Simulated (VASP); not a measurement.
# Mn (Fm-3m) in VASP: notebook, part 2 of 2

VASP 6.6.1.

## Step 3: Single point, PBE

This run uses another cell than the first one, of 10.75 Å³/atom, 1.020 times its volume.

The input, INCAR:

```
SYSTEM = Mn
ALGO     = Normal         ! electronic algorithm
EDIFF    = 1E-7           ! SCF threshold, eV
ENCUT    = 520            ! plane-wave cutoff, eV
GGA      = PE             ! functional
ISIF     = 2              ! what is computed and relaxed
ISMEAR   = -1             ! smearing method
LASPH    = .True.         ! aspherical terms in the spheres
LCHARG   = .False.        ! write CHGCAR
LREAL    = .False.        ! projectors in reciprocal space
LWAVE    = .False.        ! write WAVECAR
NBANDS   = 12             ! bands
NELM     = 100            ! most SCF steps
PREC     = Accurate       ! precision mode
SIGMA    = 0.06122561905347299 ! smearing width, eV
```

The input, KPOINTS:

```
k-points
0
Gamma
  18 18 18
  0 0 0
```

The input, POSCAR:

```
Mn
1.0
    0.0000000000      1.7518864012      1.7518864012
    1.7518864012      0.0000000000      1.7518864012
    1.7518864012      1.7518864012      0.0000000000
Mn
1
Direct
    0.0000000000      0.0000000000      0.0000000000
```

Potentials or basis: VASP PAW PBE potentials, release 64 (Mn_pv).

The run is started by

```bash
> cat potpaw_PBE.64/Mn_pv/POTCAR > POTCAR
> mpirun -np 1 vasp_std > vasp.out
```

OUTCAR:

```text
SYSTEM = Mn
   EDIFF = 1E-7
   ENCUT = 520
   GGA = PE
   ISIF = 2
   ISMEAR = -1
   LASPH = .True.
   LREAL = .False.
   NELM = 100
   PREC = Accurate

 ion  position               nearest neighbor table
   1  0.000  0.000  0.000-

  LATTYP: Found a face centered cubic cell.
 ALAT       =     3.5037728024

  Lattice vectors:

 A1 = (   0.0000000000,   1.7518864012,   1.7518864012)
 A2 = (   1.7518864012,   0.0000000000,   1.7518864012)
 A3 = (   1.7518864012,   1.7518864012,   0.0000000000)

Analysis of symmetry for initial positions (statically):
=====================================================================
 Subroutine PRICEL returns:
 Original cell was already a primitive cell.

 Routine SETGRP: Setting up the symmetry group for a
 face centered cubic supercell.

 Subroutine GETGRP returns: Found 48 space group operations
 (whereof 48 operations were pure point group operations)
 out of a pool of 48 trial point group operations.

The static configuration has the point symmetry O_h .

Analysis of symmetry for dynamics (positions and initial velocities):
=====================================================================
 Subroutine PRICEL returns:
 Original cell was already a primitive cell.

 Routine SETGRP: Setting up the symmetry group for a
 face centered cubic supercell.

 Subroutine GETGRP returns: Found 48 space group operations
 (whereof 48 operations were pure point group operations)
 out of a pool of 48 trial point group operations.

The dynamic configuration has the point symmetry O_h .

 Subroutine INISYM returns: Found 48 space group operations
 (whereof 48 operations are pure point group operations),
 and found     1 'primitive' translations

----------------------------------------------------------------------------------------

                                     Primitive cell

  volume of cell :      10.7534

  direct lattice vectors                    reciprocal lattice vectors
[... 105 lines left out ...]
     AMIX_MAG =   1.60;   BMIX_MAG =  1.00
  volume/ion in A,a.u.               =      10.75        72.57
  Fermi-wavevector in a.u.,A,eV,Ry     =   1.743974  3.295633 41.381376  3.041445
  Thomas-Fermi vector in A             =   2.815943
   LORBIT       =      0    0 simple, 1 ext, 2 COOP (PROOUT), +10 PAW based schemes
   GGA     = PE    functional components
   LHFCALC =     F    Hartree Fock is set to
   AEXX    =    0.0000 exact exchange contribution
   IVDW    =     0    specifies the selected vdW correction
   LEPSILON=     F    determine dielectric tensor
   LRPA    =     F    only Hartree local field effects (RPA)
 non-spin polarized calculation
  energy-cutoff  :      520.00
  volume of cell :       10.75
 maximum number of plane-waves:       303
   NGX =  9   NGY =  9   NGZ =  9

 number of electron      12.9999998 magnetization

 Free energy of the ion-electron system (eV)
  ---------------------------------------------------
  ext. energy  EPLUGINS =         0.00000000
  ---------------------------------------------------
  free energy    TOTEN  =        -8.92451820 eV

  energy without entropy =       -8.90519189  energy(sigma->0) =       -8.91485505

 E-fermi :  10.4953     XC(G=0): -14.0174

 val. band max:       10.4874663959   @ k =  -0.3333   0.2778   0.0000
 cond. band min:      10.4985133199   @ k =   0.3333   0.2222   0.0556
 fundamental gap:      0.0110469241
 Fermi energy:        10.4952847179

 k-point     1 :       0.0000    0.0000    0.0000
  band No.  band energies     occupation
      1     -37.1622      2.00000
      2     -37.1622      2.00000
      3     -37.1622      2.00000
      4       2.1849      2.00000
      5       9.3466      2.00000
      6       9.3466      2.00000
      7       9.3466      2.00000
      8      11.0324      0.00031
      9      11.0324      0.00031
     10      31.8800      0.00000
     11      37.6891      0.00000
     12      37.6891      0.00000
[... 331 lines left out ...]
 k-point    24 :      -0.2222    0.0556    0.0000
  band No.  band energies     occupation
      1     -37.5270      2.00000
      2     -37.2337      2.00000
      3     -37.2013      2.00000
      4       4.4327      2.00000
      5       8.6870      2.00000
      6       9.6241      2.00000
      7       9.7099      1.99999
      8      10.8816      0.00363
      9      11.3970      0.00000
     10      27.3786      0.00000
     11      32.2164      0.00000
     12      36.4667      0.00000

 [... further k-points ...]
[... 5 lines left out ...]
  --------------------------------------------------------------------------------------
  -------------------------------------------------------------------------------------
  Total       -0.0247134     -0.0247134     -0.0247134     -0.0000000     -0.0000000      0.0000000
  in kB       -3.6820947     -3.6820947     -3.6820947     -0.0000000     -0.0000000      0.0000000
  external PRESSURE =      -3.6820947 kB  Pullay stress =       0.0000000 kB

 VOLUME and BASIS-vectors are now :
 -----------------------------------------------------------------------------
  energy-cutoff  :      520.00
  volume of cell :       10.75
      direct lattice vectors                 reciprocal lattice vectors
     0.000000000  1.751886401  1.751886401    -0.285406633  0.285406633  0.285406633
     1.751886401  0.000000000  1.751886401     0.285406633 -0.285406633  0.285406633
     1.751886401  1.751886401  0.000000000     0.285406633  0.285406633 -0.285406633

 POSITION                                       TOTAL-FORCE (eV/Angst)
 -----------------------------------------------------------------------------------
      0.00000      0.00000      0.00000         0.000000      0.000000      0.000000
 -----------------------------------------------------------------------------------
    total drift:                                0.000000     -0.000000     -0.000000

  FREE ENERGIE OF THE ION-ELECTRON SYSTEM (eV)
  ---------------------------------------------------
  free  energy   TOTEN  =        -8.9245181984 eV

  energy  without entropy=       -8.9051918934  energy(sigma->0) =       -8.91485505
```

OSZICAR:

```text
N       E                     dE             d eps       ncg     rms          rms(c)
DAV:   1     0.789232923159E+02    0.78923E+02   -0.77778E+03  4736   0.140E+03
DAV:   2    -0.918907981526E+01   -0.88112E+02   -0.84541E+02  4796   0.317E+02
DAV:   3    -0.106085049672E+02   -0.14194E+01   -0.14144E+01  5168   0.469E+01
DAV:   4    -0.106170842279E+02   -0.85793E-02   -0.85789E-02  5052   0.353E+00
DAV:   5    -0.106171932493E+02   -0.10902E-03   -0.10902E-03  5092   0.396E-01    0.131E+01
DAV:   6    -0.898910271714E+01    0.16281E+01   -0.45831E+00  4792   0.433E+01    0.195E+00
DAV:   7    -0.893635045261E+01    0.52752E-01   -0.17311E-01  4996   0.783E+00    0.810E-01
DAV:   8    -0.892500335530E+01    0.11347E-01   -0.36293E-03  5140   0.985E-01    0.226E-01
DAV:   9    -0.892452613265E+01    0.47722E-03   -0.11710E-03  4856   0.623E-01    0.285E-02
DAV:  10    -0.892452246806E+01    0.36646E-05   -0.10649E-05  5064   0.456E-02    0.841E-03
DAV:  11    -0.892451778277E+01    0.46853E-05   -0.45963E-07  5160   0.113E-02    0.715E-04
DAV:  12    -0.892451813438E+01   -0.35161E-06   -0.32494E-08  2884   0.284E-03    0.301E-04
DAV:  13    -0.892451819837E+01   -0.63998E-07   -0.17595E-09  2424   0.551E-04
   1 F= -.89245182E+01 E0= -.89148550E+01  d E =-.193263E-01
```

stdout:

```text
POSCAR found type information on POSCAR Mn
 POSCAR found :  1 types and       1 ions
 scaLAPACK will be used
 LDA part: xc-table for (Slater+PW92), standard interpolation
 POSCAR, INCAR and KPOINTS ok, starting setup
 FFT: planning ... GRIDC
 FFT: planning ... GRID_SOFT
 FFT: planning ... GRID
 WAVECAR not read
 entering main loop
```

It took 22 s on 1 thread of Intel Xeon Platinum 8259CL at 2.50GHz (Skylake/Cascade Lake), shared host; peak memory 0.13 GiB.

What came out:

```
Free energy : -8.9245 eV
Pressure    : -0.4 GPa
```

Caveat: the run has no spin polarisation.
